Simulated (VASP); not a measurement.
# Ta6H in VASP: single point with PBE

Aim: the single point of Ta6H with PBE.

All numbers are computed with VASP 6.6.1; they aren't measurements. Logs are shortened: lines on timing, memory, paths and dates and some standing lists are left out, and cuts for length are marked.

## (1) The cell of the first run

The cell holds a slab with vacuum, 7 atoms: a = 4.694 Å, b = 4.694 Å, c = 19.988 Å, α = 90.00°, β = 90.00°, γ = 120.00°.

## (2) Single point, PBE

The input, INCAR:

```
PREC = Accurate
ENCUT = 520
EDIFF = 1E-7
ISMEAR = 0
SIGMA = 0.1
LREAL = False
LASPH = True
NELM = 80
ALGO = Normal
ISIF = 2
LWAVE = False
LCHARG = False
LDIPOL = True
IDIPOL = 3
DIPOL = 0.5 0.5 0.342
GGA = PE
NBANDS = 42
```

The input, KPOINTS:

```
regular mesh
0
Gamma
  6 6 1
```

The input, POSCAR:

```
Ta6H
1.0
    4.6937283341      0.0000000000      0.0000000000
   -2.3468641670      4.0648879758      0.0000000000
    0.0000000000      0.0000000000     19.9881921123
Ta H
6 1
Direct
    0.6666666667      0.3333333333      0.2001181486
    0.3333333333      0.6666666666      0.2480516124
    0.0000000000      0.0000000000      0.2959850763
    0.6666666667      0.3333333333      0.3401842451
    0.3333333333      0.6666666666      0.3819724402
    0.0000000000      0.0000000000      0.4246603227
    0.2222222222      0.1111111111      0.5051610679
```

Potentials or basis: VASP PAW PBE potentials, release 64 (Ta_pv, H).

On the command line:

```sh
cat potpaw_PBE.64/Ta_pv/POTCAR potpaw_PBE.64/H/POTCAR > POTCAR
mpirun -np 1 vasp_std > vasp.out
```

OUTCAR:

```text
PREC = Accurate
   ENCUT = 520
   EDIFF = 1E-7
   ISMEAR = 0
   LREAL = False
   LASPH = True
   NELM = 80
   ISIF = 2
   GGA = PE

 ion  position               nearest neighbor table
   1  0.667  0.333  0.200-   4 2.80   2 2.87   2 2.87   2 2.87   3 3.32   3 3.32   3 3.32
   2  0.333  0.667  0.248-   5 2.68   1 2.87   1 2.87   1 2.87   3 2.87   3 2.87   3 2.87   4 3.28
                             4 3.28   4 3.28
   3  0.000  0.000  0.296-   6 2.57   4 2.85   4 2.85   4 2.85   2 2.87   2 2.87   2 2.87   5 3.21
                             5 3.21   5 3.21   1 3.32   1 3.32   1 3.32
   4  0.667  0.333  0.340-   1 2.80   5 2.84   5 2.84   5 2.84   3 2.85   3 2.85   3 2.85   6 3.19
                             6 3.19   6 3.19   2 3.28   2 3.28   2 3.28
   5  0.333  0.667  0.382-   2 2.68   4 2.84   4 2.84   4 2.84   6 2.84   6 2.84   6 2.84   3 3.21
                             3 3.21   3 3.21
   6  0.000  0.000  0.425-   7 1.85   3 2.57   5 2.84   5 2.84   5 2.84   4 3.19   4 3.19   4 3.19

   7  0.222  0.111  0.505-   6 1.85

  LATTYP: Found a hexagonal cell.
 ALAT       =     4.6937283341
 C/A-ratio  =     4.2584893478

  Lattice vectors:

 A1 = (   4.6937283341,   0.0000000000,   0.0000000000)
 A2 = (  -2.3468641670,   4.0648879758,   0.0000000000)
 A3 = (   0.0000000000,   0.0000000000,  19.9881921123)

Analysis of symmetry for initial positions (statically):
=====================================================================
 Subroutine PRICEL returns:
 Original cell was already a primitive cell.

 Routine SETGRP: Setting up the symmetry group for a
 hexagonal supercell.

 Subroutine GETGRP returns: Found  2 space group operations
 (whereof  2 operations were pure point group operations)
 out of a pool of 24 trial point group operations.

The static configuration has the point symmetry C_1h.

Analysis of symmetry for dynamics (positions and initial velocities):
=====================================================================
 Subroutine PRICEL returns:
 Original cell was already a primitive cell.

 Routine SETGRP: Setting up the symmetry group for a
 hexagonal supercell.

 Subroutine GETGRP returns: Found  2 space group operations
 (whereof  2 operations were pure point group operations)
 out of a pool of 24 trial point group operations.

The dynamic configuration has the point symmetry C_1h.

 Subroutine INISYM returns: Found  2 space group operations
 (whereof  2 operations are pure point group operations),
 and found     1 'primitive' translations

----------------------------------------------------------------------------------------

                                     Primitive cell

  volume of cell :     381.3643

  direct lattice vectors                    reciprocal lattice vectors
     4.693728334  0.000000000  0.000000000     0.213050251  0.123004620  0.000000000
    -2.346864167  4.064887976  0.000000000     0.000000000  0.246009240  0.000000000
     0.000000000  0.000000000 19.988192112     0.000000000  0.000000000  0.050029537

  length of vectors
     4.693728334  4.693728334 19.988192112     0.246009240  0.246009240  0.050029537

  position of ions in fractional coordinates (direct lattice)
     0.666666667  0.333333333  0.200118149
     0.333333333  0.666666667  0.248051612
     0.000000000  0.000000000  0.295985076
     0.666666667  0.333333333  0.340184245
     0.333333333  0.666666667  0.381972440
     0.000000000  0.000000000  0.424660323
     0.222222222  0.111111111  0.505161068

  ion indices of the primitive-cell ions
   primitive index   ion index
                 1           1
                 2           2
                 3           3
                 4           4
                 5           5
                 6           6
                 7           7

----------------------------------------------------------------------------------------

 KPOINTS: regular mesh

Automatic generation of k-mesh.
 Grid dimensions read from file:
 generate k-points for:    6    6    1

 Generating k-lattice:

  Cartesian coordinates                     Fractional coordinates (reciprocal lattice)
     0.035508375  0.020500770  0.000000000     0.166666667  0.000000000  0.000000000
     0.000000000  0.041001540  0.000000000     0.000000000  0.166666667  0.000000000
     0.000000000  0.000000000  0.050029537     0.000000000  0.000000000  1.000000000

  Length of vectors
     0.041001540  0.041001540  0.050029537

  Shift w.r.t. Gamma in fractional coordinates (k-lattice)
     0.000000000  0.000000000  0.000000000

 Subroutine IBZKPT returns following result:
 ===========================================

 Found     13 irreducible k-points:

 Following reciprocal coordinates:
            Coordinates               Weight
  0.000000  0.000000  0.000000      1.000000
  0.166667 -0.000000  0.000000      2.000000
  0.000000  0.166667  0.000000      4.000000
  0.333333  0.000000  0.000000      2.000000
  0.000000  0.333333  0.000000      4.000000
  0.500000  0.000000  0.000000      1.000000
  0.000000  0.500000  0.000000      2.000000
  0.166667  0.166667  0.000000      4.000000
 -0.166667  0.333333  0.000000      2.000000
  0.333333  0.166667  0.000000      4.000000
 -0.166667  0.500000  0.000000      4.000000
  0.500000  0.333333  0.000000      4.000000
  0.333333  0.333333  0.000000      2.000000
   k-points           NKPTS =     13   k-points in BZ     NKDIM =     13   number of bands    NBANDS=     42
   number of dos      NEDOS =    301   number of ions     NIONS =      7
   total plane-waves  NPLWV = 194400
   dimension x,y,z NGX =    36 NGY =   36 NGZ =  150
   dimension x,y,z NGXF=    72 NGYF=   72 NGZF=  300
   ions per type =               6   1
   NGX,Y,Z   is equivalent  to a cutoff of  12.75, 12.75, 12.48 a.u.
   NGXF,Y,Z  is equivalent  to a cutoff of  25.50, 25.50, 24.95 a.u.
 SYSTEM =  unknown system
   PREC   = accura    normal or accurate (medium, high low for compatibility)
   ISTART =      0    job   : 0-new  1-cont  2-samecut
   ICHARG =      2    charge: 1-file 2-atom 10-const
   ISPIN  =      1    spin polarized calculation?
   LNONCOLLINEAR =      F non collinear calculations
   LSORBIT =      F    spin-orbit coupling
   LASPH  =      T    aspherical Exc in radial PAW
   ENCUT  =  520.0 eV  38.22 Ry    6.18 a.u.   8.73  8.73 37.16*2*pi/ulx,y,z
   NELM   =     80;   NELMIN=  2; NELMDL= -5     # of ELM steps
   EDIFF  = 0.1E-06   stopping-criterion for ELM
   LREAL  =      F    real-space projection
   EDIFFG = 0.1E-05   stopping-criterion for IOM
   NSW    =      0    number of steps for IOM
   IBRION =     -1    ionic relax: 0-MD 1-quasi-New 2-CG
   NFREE  =      0    steps in history (QN), initial steepest desc. (CG)
   ISIF   =      2    stress and relaxation
   ISYM   =      2    0-nonsym 1-usesym 2-fastsym
   POTIM  = 0.5000    time-step for ionic-motion
   TEBEG  =    0.0;   TEEND  =   0.0 temperature during run
   PSTRESS=    0.0 pullay stress
   NELECT =      67.0000    total number of electrons
   NUPDOWN=      -1.0000    fix difference up-down
   EMIN   =  10.00;   EMAX   =-10.00  energy-range for DOS
   EFERMI =   0.00;   METHOD = LEGACY
   ISMEAR =     0;   SIGMA  =   0.10  broadening in eV -4-tet -1-fermi 0-gaus
   EFERMI_NEDOS =   21; number of points for ismear=-14 and -15
   IALGO  =     38    algorithm
   IMIX   =      4    mixing-type and parameters
     AMIX     =   0.40;   BMIX     =  1.00
     AMIX_MAG =   1.60;   BMIX_MAG =  1.00
  volume/ion in A,a.u.               =      54.48       367.65
  Fermi-wavevector in a.u.,A,eV,Ry     =   0.916895  1.732681 11.438377  0.840697
  Thomas-Fermi vector in A             =   2.041803
   LORBIT       =      0    0 simple, 1 ext, 2 COOP (PROOUT), +10 PAW based schemes
   GGA     = PE    functional components
   LHFCALC =     F    Hartree Fock is set to
   AEXX    =    0.0000 exact exchange contribution
   IVDW    =     0    specifies the selected vdW correction
   LEPSILON=     F    determine dielectric tensor
   LRPA    =     F    only Hartree local field effects (RPA)
 non-spin polarized calculation
 Gauss-broadening in eV      SIGMA  =   0.10
  energy-cutoff  :      520.00
  volume of cell :      381.36
 maximum number of plane-waves:     10285
 NGX is ok and might be reduce to    36

 dipolmoment           0.000000      0.000000     -0.656064 electrons x Angstroem

 number of electron      66.9999992 magnetization

 dipolmoment           0.000000      0.000000      0.214588 electrons x Angstroem

 Free energy of the ion-electron system (eV)
  ---------------------------------------------------
  ext. energy  EPLUGINS =         0.00000000
  ---------------------------------------------------
  free energy    TOTEN  =       -67.22764316 eV

  energy without entropy =      -67.18447282  energy(sigma->0) =      -67.20605799

 E-fermi :  -1.4755     XC(G=0):  -4.7924

 val. band max:       -1.4905138269   @ k =   0.1667   0.1667   0.0000
 cond. band min:      -1.4704377934   @ k =  -0.1667   0.3333   0.0000
 fundamental gap:      0.0200760335
 Fermi energy:        -1.4755189124

 k-point     1 :       0.0000    0.0000    0.0000
  band No.  band energies     occupation
      1     -36.1227      2.00000
      2     -35.9514      2.00000
      3     -35.8548      2.00000
      4     -35.8515      2.00000
      5     -35.6716      2.00000
      6     -35.6636      2.00000
[... 34 lines left out ...]
     41       1.1738      0.00000
     42       1.3383      0.00000

 k-point     2 :       0.1667   -0.0000    0.0000
  band No.  band energies     occupation
      1     -36.1298      2.00000
      2     -35.9681      2.00000
      3     -35.8844      2.00000
      4     -35.8613      2.00000
      5     -35.7384      2.00000
      6     -35.6944      2.00000
[... 34 lines left out ...]
     41       1.1285      0.00000
     42       1.1998      0.00000

 k-point     3 :       0.0000    0.1667    0.0000
  band No.  band energies     occupation
      1     -36.1302      2.00000
      2     -35.9679      2.00000
      3     -35.8828      2.00000
      4     -35.8631      2.00000
      5     -35.7343      2.00000
      6     -35.7048      2.00000
[... 34 lines left out ...]
     41       1.1299      0.00000
     42       1.1827      0.00000

 k-point     4 :       0.3333    0.0000    0.0000
  band No.  band energies     occupation
      1     -36.1455      2.00000
      2     -36.0033      2.00000
      3     -35.9462      2.00000
      4     -35.8481      2.00000
      5     -35.7886      2.00000
      6     -35.6944      2.00000
[... 349 lines left out ...]
     41       0.5722      0.00000
     42       0.8687      0.00000

 k-point    12 :       0.5000    0.3333    0.0000
  band No.  band energies     occupation
      1     -36.1553      2.00000
      2     -36.0358      2.00000
      3     -35.9288      2.00000
      4     -35.8405      2.00000
      5     -35.8001      2.00000
      6     -35.6700      2.00000
[... 34 lines left out ...]
     41       0.5432      0.00000
     42       0.9840      0.00000

 k-point    13 :       0.3333    0.3333    0.0000
  band No.  band energies     occupation
      1     -36.1572      2.00000
      2     -36.0541      2.00000
      3     -35.8909      2.00000
      4     -35.8266      2.00000
      5     -35.8071      2.00000
      6     -35.6915      2.00000
[... 34 lines left out ...]
     41       0.1277      0.00000
     42       0.7988      0.00000

------------------------ aborting loop because EDIFF is reached ----------------------------------------

 vacuum level on the upper side and lower side of the slab       (xc-potential included)         0.954        -1.094

  FORCE on cell =-STRESS in cart. coord.  units (eV):
  Direction    XX          YY          ZZ          XY          YZ          ZX
  --------------------------------------------------------------------------------------
  -------------------------------------------------------------------------------------
  Total       -4.0869687     -4.4552864     -1.4419971      0.3189725      0.2370170      0.4105265
  in kB      -17.1700614    -18.7174277     -6.0580789      1.3400585      0.9957494      1.7246926
  external PRESSURE =     -13.9818560 kB  Pullay stress =       0.0000000 kB

 VOLUME and BASIS-vectors are now :
 -----------------------------------------------------------------------------
  energy-cutoff  :      520.00
  volume of cell :      381.36
      direct lattice vectors                 reciprocal lattice vectors
     4.693728334  0.000000000  0.000000000     0.213050251  0.123004620  0.000000000
    -2.346864167  4.064887976  0.000000000     0.000000000  0.246009240  0.000000000
     0.000000000  0.000000000 19.988192112     0.000000000  0.000000000  0.050029537

 POSITION                                       TOTAL-FORCE (eV/Angst)
 -----------------------------------------------------------------------------------
      2.34686      1.35496      4.00000        -0.062151     -0.035883      1.957071
      0.00000      2.70993      4.95810        -0.058121     -0.033556     -0.337787
      0.00000      0.00000      5.91621         0.035565      0.020533     -2.387115
      2.34686      1.35496      6.79967        -0.041647     -0.024045     -0.083295
      0.00000      2.70993      7.63494        -0.382556     -0.220869      0.124871
      0.00000      0.00000      8.48819         0.744185      0.429655      0.718299
      0.78229      0.45165     10.09726        -0.235274     -0.135835      0.007956
 -----------------------------------------------------------------------------------
    total drift:                                0.000025      0.000015      0.000031

  FREE ENERGIE OF THE ION-ELECTRON SYSTEM (eV)
  ---------------------------------------------------
  free  energy   TOTEN  =       -67.2276431648 eV

  energy  without entropy=      -67.1844728183  energy(sigma->0) =      -67.20605799

 vacuum level on the upper side and lower side of the slab         3.952         1.879
```

It took 5.3 min on 1 thread of Intel Xeon Platinum 8488C (Sapphire Rapids), shared host; peak memory 0.55 GiB.

Results:

| Item | Value |
| --- | --- |
| Free energy | -67.2276 eV |
| Largest force | 2.387 eV/Å |
| Band gap on the k mesh | zero (an odd number of electrons rules out a gap without spin polarisation) |

Forces in eV/Å, atoms in the order of the input:
```
Ta  -0.062 -0.036  1.957
Ta  -0.058 -0.034 -0.338
Ta   0.036  0.021 -2.387
Ta  -0.042 -0.024 -0.083
Ta  -0.383 -0.221  0.125
Ta   0.744  0.430  0.718
H   -0.235 -0.136  0.008
```

Levels at points of the mesh, in eV from the Fermi level:
```csv
k point,band 30,band 31,band 32,band 33,band 34,band 35,band 36,band 37,band 38,band 39
"(0.00, 0.00, 0.00)",-1.04,-0.75,-0.72,-0.27,-0.24,0.27,0.37,0.37,1.50,2.36
"(0.50, 0.00, 0.00)",-0.95,-0.79,-0.68,-0.16,-0.14,0.38,0.99,1.14,1.17,1.28
"(0.00, 0.50, 0.00)",-1.14,-0.80,-0.77,-0.22,-0.15,0.44,0.80,1.05,1.17,1.32
```

Caveat: spin-orbit coupling is left out, which moves the levels of the heavy elements.

The gap in the log of VASP goes by the Fermi energy; the results here count the filled bands.